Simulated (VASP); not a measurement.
# Fe (C2/c) in VASP: notebook, part 2 of 2

VASP 6.6.1.

**5. Single point, r2SCAN (10.52 Å³/atom)**

This run uses another cell than the first one, of 10.52 Å³/atom.

File POSCAR:

```
Fe
1.0
   -2.8463203406      2.8452590309      1.2165431187
    2.8452590309     -2.8463203406      1.2165431187
    1.5191736572      1.5191736572     -1.2184869093
Fe
2
Direct
    0.9999810409      0.0000189591      1.0000000000
    0.7500189591      0.2499810409      0.5000000000
```

File INCAR.step1:

```
SYSTEM = Fe
PREC = Accurate
ENCUT = 520
ISMEAR = -1
SIGMA = 0.1
LREAL = .FALSE.
LASPH = .TRUE.
NELM = 100
NBANDS = 15
GGA = PE
ALGO = Normal
EDIFF = 1E-4
LWAVE = .TRUE.
LCHARG = .FALSE.
```

File INCAR.step2:

```
SYSTEM = Fe
PREC = Accurate
ENCUT = 520
EDIFF = 1E-7
ISMEAR = -1
SIGMA = 0.1
LREAL = .FALSE.
LASPH = .TRUE.
NELM = 100
ALGO = Normal
ISIF = 2
LWAVE = .FALSE.
LCHARG = .TRUE.
METAGGA = R2SCAN
LMIXTAU = .TRUE.
LELF = .TRUE.
LVHAR = .TRUE.
NBANDS = 15
ISTART = 1
```

File KPOINTS:

```
regular mesh
0
G
  17 17 17
  0 0 0
```

Potentials or basis: VASP PAW PBE potentials, release 64 (Fe).

On the command line:

```bash
$ cat potpaw_PBE.64/Fe/POTCAR > POTCAR
$ cp INCAR.step1 INCAR
$ mpirun -np 1 vasp_std > vasp.out
$ cp INCAR.step2 INCAR
$ mpirun -np 1 vasp_std > vasp.out
```

OUTCAR:

```text
SYSTEM = Fe
   PREC = Accurate
   ENCUT = 520
   EDIFF = 1E-7
   ISMEAR = -1
   LREAL = .FALSE.
   LASPH = .TRUE.
   NELM = 100
   ISIF = 2
   METAGGA = R2SCAN
   ISTART = 1

 ion  position               nearest neighbor table
   1  1.000  0.000  0.000-   2 2.36   2 2.36   2 2.36   2 2.36   2 2.92   2 2.92   2 2.92   2 2.92

   2  0.750  0.250  0.500-   1 2.36   1 2.36   1 2.36   1 2.36   1 2.92   1 2.92   1 2.92   1 2.92

  Warning from LATTYP: Got some problem with cell dimensions!
  Tried to take original basis but could not verify dimensions!
  LATTYP: Found a base centered monoclinic cell.
 ALAT       =     2.4330867003
 B/A-ratio  =     3.3081882110
 C/A-ratio  =     1.0138128221
 COS(beta)  =    -0.4918625724

  Lattice vectors:

 A1 = (   2.8463203406,  -2.8452590309,  -1.2165431187)
 A2 = (  -2.8452590309,   2.8463203406,  -1.2165431187)
 A3 = (   1.5181123475,   1.5181123475,   1.2145993281)

Analysis of symmetry for initial positions (statically):
=====================================================================
 Subroutine PRICEL returns:
 Original cell was already a primitive cell.

 Routine SETGRP: Setting up the symmetry group for a
 base centered monoclinic supercell.

 Subroutine GETGRP returns: Found  4 space group operations
 (whereof  2 operations were pure point group operations)
 out of a pool of  4 trial point group operations.

The static configuration has the point symmetry C_2 .
 The point group associated with its full space group is C_2h.

Analysis of symmetry for dynamics (positions and initial velocities):
=====================================================================
 Subroutine PRICEL returns:
 Original cell was already a primitive cell.

 Routine SETGRP: Setting up the symmetry group for a
 base centered monoclinic supercell.

 Subroutine GETGRP returns: Found  4 space group operations
 (whereof  2 operations were pure point group operations)
 out of a pool of  4 trial point group operations.

The dynamic configuration has the point symmetry C_2 .
 The point group associated with its full space group is C_2h.

 Subroutine INISYM returns: Found  4 space group operations
 (whereof  2 operations are pure point group operations),
 and found     1 'primitive' translations

----------------------------------------------------------------------------------------

                                     Primitive cell

  volume of cell :      21.0303

  direct lattice vectors                    reciprocal lattice vectors
    -2.846320341  2.845259031  1.216543119     0.077034696  0.252732852  0.411144484
     2.845259031 -2.846320341  1.216543119     0.252732852  0.077034696  0.411144484
     1.519173657  1.519173657 -1.218486909     0.329241486  0.329241486  0.000287230

  length of vectors
     4.204404309  4.204404309  2.469916507     0.488720805  0.488720805  0.465617864

  position of ions in fractional coordinates (direct lattice)
     0.999981041  0.000018959  1.000000000
     0.750018959  0.249981041  0.500000000

  ion indices of the primitive-cell ions
   primitive index   ion index
                 1           1
                 2           2

----------------------------------------------------------------------------------------

 KPOINTS: regular mesh

Automatic generation of k-mesh.
 Grid dimensions read from file:
[... 26 lines left out ...]
  0.235294  0.000000 -0.000000      4.000000
  0.294118  0.000000 -0.000000      4.000000
[... 16 lines left out ...]
 -0.176471  0.058824  0.000000      4.000000
 -0.117647  0.058824  0.000000      4.000000
 [... further k-points ...]
   k-points           NKPTS =   1305   k-points in BZ     NKDIM =   1305   number of bands    NBANDS=     15
   number of dos      NEDOS =    301   number of ions     NIONS =      2
   total plane-waves  NPLWV =  18432
   dimension x,y,z NGX =    32 NGY =   32 NGZ =   18
   dimension x,y,z NGXF=    64 NGYF=   64 NGZF=   36
   ions per type =               2
   NGX,Y,Z   is equivalent  to a cutoff of  12.65, 12.65, 12.12 a.u.
   NGXF,Y,Z  is equivalent  to a cutoff of  25.31, 25.31, 24.23 a.u.
 SYSTEM =  Fe
   PREC   = accura    normal or accurate (medium, high low for compatibility)
   ISTART =      1    job   : 0-new  1-cont  2-samecut
   ICHARG =      0    charge: 1-file 2-atom 10-const
   ISPIN  =      1    spin polarized calculation?
   LNONCOLLINEAR =      F non collinear calculations
   LSORBIT =      F    spin-orbit coupling
   LASPH  =      T    aspherical Exc in radial PAW
   ENCUT  =  520.0 eV  38.22 Ry    6.18 a.u.   7.82  7.82  4.59*2*pi/ulx,y,z
   NELM   =    100;   NELMIN=  2; NELMDL=  0     # of ELM steps
   EDIFF  = 0.1E-06   stopping-criterion for ELM
   LREAL  =      F    real-space projection
   EDIFFG = 0.1E-05   stopping-criterion for IOM
   NSW    =      0    number of steps for IOM
   IBRION =     -1    ionic relax: 0-MD 1-quasi-New 2-CG
   NFREE  =      0    steps in history (QN), initial steepest desc. (CG)
   ISIF   =      2    stress and relaxation
   ISYM   =      2    0-nonsym 1-usesym 2-fastsym
   POTIM  = 0.5000    time-step for ionic-motion
   TEBEG  =    0.0;   TEEND  =   0.0 temperature during run
   PSTRESS=    0.0 pullay stress
   NELECT =      16.0000    total number of electrons
   NUPDOWN=      -1.0000    fix difference up-down
   EMIN   =  10.00;   EMAX   =-10.00  energy-range for DOS
   EFERMI =   0.00;   METHOD = LEGACY
   ISMEAR =    -1;   SIGMA  =   0.10  broadening in eV -4-tet -1-fermi 0-gaus
   EFERMI_NEDOS =   21; number of points for ismear=-14 and -15
   IALGO  =     38    algorithm
   IMIX   =      4    mixing-type and parameters
     AMIX     =   0.40;   BMIX     =  1.00
     AMIX_MAG =   1.60;   BMIX_MAG =  1.00
  volume/ion in A,a.u.               =      10.52        70.96
  Fermi-wavevector in a.u.,A,eV,Ry     =   1.494513  2.824219 30.389536  2.233568
  Thomas-Fermi vector in A             =   2.606776
   LORBIT       =      0    0 simple, 1 ext, 2 COOP (PROOUT), +10 PAW based schemes
   METAGGA = R2SCAN    functional components
   LHFCALC =     F    Hartree Fock is set to
   AEXX    =    0.0000 exact exchange contribution
   IVDW    =     0    specifies the selected vdW correction
   LEPSILON=     F    determine dielectric tensor
   LRPA    =     F    only Hartree local field effects (RPA)
 non-spin polarized calculation
  energy-cutoff  :      520.00
  volume of cell :       21.03
 maximum number of plane-waves:       580
   NGX = 15   NGY = 15   NGZ =  9

 number of electron      16.0000002 magnetization

 Free energy of the ion-electron system (eV)
  ---------------------------------------------------
  ext. energy  EPLUGINS =         0.00000000
  ---------------------------------------------------
  free energy    TOTEN  =       -26.95501445 eV

  energy without entropy =      -26.82772196  energy(sigma->0) =      -26.89136820

 E-fermi :   6.4322     XC(G=0): -14.8018

 val. band max:        6.4320711896   @ k =   0.3529   0.3529   0.0000
 cond. band min:       6.4325482714   @ k =   0.4118   0.2941   0.2941
 fundamental gap:      0.0004770818
 Fermi energy:         6.4321989966

 k-point     1 :       0.0000    0.0000    0.0000
  band No.  band energies     occupation
      1      -2.7804      2.00000
      2       1.5723      2.00000
      3       4.3190      2.00000
      4       4.7189      2.00000
      5       5.1835      1.99999
      6       5.2069      1.99999
      7       5.4433      1.99990
      8       5.5156      1.99979
      9       6.4284      1.01906
     10       6.4841      0.74618
     11       6.5515      0.46561
     12       7.4627      0.00007
     13      14.7771      0.00000
     14      29.2862      0.00000
[... 401 lines left out ...]
      2       1.6323      2.00000
      3       4.2961      2.00000
      4       4.7464      2.00000
      5       5.1508      1.99999
      6       5.2111      1.99999
      7       5.3076      1.99997
      8       5.5315      1.99975
      9       5.6305      1.99934
     10       6.4231      1.04568
     11       7.1042      0.00241
     12       7.7445      0.00000
     13      15.2091      0.00000
     14      29.0601      0.00000
     15      31.0037      0.00000

 [... further k-points ...]
[... 5 lines left out ...]
  --------------------------------------------------------------------------------------
  -------------------------------------------------------------------------------------
  Total       -1.4280496     -1.4280496     -1.2333418     -0.0024098      0.0190132      0.0190132
  in kB     -108.7947931   -108.7947931    -93.9611400     -0.1835871      1.4485018      1.4485016
  external PRESSURE =    -103.8502421 kB  Pullay stress =       0.0000000 kB

 VOLUME and BASIS-vectors are now :
 -----------------------------------------------------------------------------
  energy-cutoff  :      520.00
  volume of cell :       21.03
      direct lattice vectors                 reciprocal lattice vectors
    -2.846320341  2.845259031  1.216543119     0.077034696  0.252732852  0.411144484
     2.845259031 -2.846320341  1.216543119     0.252732852  0.077034696  0.411144484
     1.519173657  1.519173657 -1.218486909     0.329241486  0.329241486  0.000287230

 POSITION                                       TOTAL-FORCE (eV/Angst)
 -----------------------------------------------------------------------------------
     -2.84621      2.84515      1.21654         0.000783     -0.000783      0.000000
     -0.66395      2.18206      0.60730        -0.000783      0.000783     -0.000000
 -----------------------------------------------------------------------------------
    total drift:                               -0.000000      0.000000     -0.000000

  FREE ENERGIE OF THE ION-ELECTRON SYSTEM (eV)
  ---------------------------------------------------
  free  energy   TOTEN  =       -26.9550144487 eV

  energy  without entropy=      -26.8277219609  energy(sigma->0) =      -26.89136820
```

It took 8.7 min on 1 thread of Intel Xeon 6975P-C (Granite Rapids), shared host; peak memory 0.46 GiB.

Results:

- Free energy: -26.9550 eV
- Pressure: -10.4 GPa
- Band gap on the k mesh: zero (bands 8 and 9 overlap by 1.89 eV)

Caveat: the cell stands under tension; the PAW data sets were made with another functional, which shifts forces and pressure a little; the run has no spin polarisation. Spin polarisation is off, so any magnetic state and its effect on volume and gap are missing.

**6. The runs side by side**

| cell | gap on the mesh (eV) | pressure (GPa) |
| --- | --- | --- |
| a = 4.036, b = 4.036, c = 2.371 Å, angles 98.2, 98.2, 146.4°, 2 atoms | none | 31.0 |
| a = 4.094, b = 4.094, c = 2.405 Å, angles 98.2, 98.2, 146.4°, 2 atoms | none | 14.0 |
| a = 4.150, b = 4.150, c = 2.438 Å, angles 98.2, 98.2, 146.4°, 2 atoms | none | 0.4 |
| a = 4.204, b = 4.204, c = 2.470 Å, angles 98.2, 98.2, 146.4°, 2 atoms | none | -10.4 |

Alike in all rows: task single point; level r2SCAN; potentials or basis VASP PAW PBE potentials, release 64 (Fe); no spin polarisation; k mesh 17 × 17 × 17; cutoff (eV) 520; smearing fermi-dirac 0.1 eV.

Caveats: the PAW data sets were made with another functional, which shifts forces and pressure a little; the run has no spin polarisation; the cell stands under pressure (at least some runs); the cell stands under tension (at least some runs).

Total energies depend on the potentials used, so only differences within one code and one set of settings carry meaning.
